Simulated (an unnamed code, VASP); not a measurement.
AlRu in VASP and in the unnamed code

POSCAR

```
AlRu
1.0
    2.9018520000      0.0000000000      0.0000000000
    0.0000000000      2.9018520000      0.0000000000
    0.0000000000      0.0000000000      3.0813480000
Al Ru
1 1
Direct
    0.0000000000      0.0000000000      0.0000000000
    0.5000000000      0.5000000000      0.5000000000
```

File INCAR.step1:

```
SYSTEM = AlRu
ALGO = Normal ; EDIFF = 1E-4
ENCUT = 520 ; GGA = PE
ISMEAR = 0 ; LASPH = .True.
LCHARG = .False. ; LREAL = .False.
LWAVE = .True. ; NBANDS = 16
NELM = 60 ; PREC = Accurate
SIGMA = 0.15
```

Contents of INCAR.step2:

```
SYSTEM = AlRu
ALGO = Normal ; EDIFF = 1E-7
ENCUT = 520 ; ISIF = 2
ISMEAR = 0 ; ISTART = 1
LASPH = .True. ; LCHARG = .False.
LMIXTAU = .True. ; LREAL = .False.
LWAVE = .False. ; METAGGA = R2SCAN
NBANDS = 16 ; NELM = 60
PREC = Accurate ; SIGMA = 0.15
```

Contents of KPOINTS:

```
k-points
0
Gamma
  16 16 16
  0 0 0
```

Input for the unnamed code:

```yaml
crystal:
  lattice:
    - [2.901852, 0.0, 0.0]
    - [0.0, 2.901852, 0.0]
    - [0.0, 0.0, 3.081348]
  atoms:
    - { symbol: Al, position: [0.0, 0.0, 0.0] }
    - { symbol: Ru, position: [0.5, 0.5, 0.5] }
basis:
  ecutwfc: 500
kpoints:
  mp_grid: { grid: [16, 16, 16] }
hamiltonian:
  xc: r2scan
scf:
  occupations: { method: gaussian, width: 0.15 }
output:
  forces: true
  stress: true
  eigenvalues: true
```

Change from the starting cell: strain -0.030 along x and y, +0.030 along z, atoms carried along.

Alike in both runs: task single point; functional r2SCAN; k mesh 16 × 16 × 16; occupations gaussian, width 0.15 eV; no spin polarisation.

|  | VASP | unnamed code |
| --- | --- | --- |
| version | VASP 6.6.1 | unnamed code |
| potentials or method | VASP PAW PBE potentials, release 64 (Al, Ru_pv) | scalar-relativistic, plane waves, PAW |
| plane-wave cutoff (eV) | 520 | 500 |
| valence electrons in the cell | 17 | 19 |

VASP gave:

| Property | Result |
| --- | --- |
| gap on the k mesh at the Fermi level (eV) | none |
| pressure (GPa) | 5.8 |
| traceless stress, the component that is largest in VASP (GPa) | -7.65 |

Which values does the unnamed code return?

gap on the k mesh at the Fermi level (eV): none; pressure (GPa): 5.6; traceless stress, the component that is largest in VASP (GPa): -7.62.

VASP's potentials were made for PBE, not for r2SCAN. A gap of «none» marks a metal or a gap that the smearing closes. With one functional, cell and mesh, what is left measures potentials, basis and numerics. VASP's potentials hold 17 valence electrons a cell and the unnamed code's 19, so a difference there can come from the potentials and not from the codes.

Run times:

- unnamed code: 21 s of wall time on 1 thread (processor not recorded), started by `dft run input.yaml --threads 1 --pin off --max-ram 1228MiB --backend cpu --events-out ev --progress --plain --runs-dir out`.

Each run was timed once on a shared host, so it is rough. A run may also have computed things that aren't shown. The unnamed code was a development build.
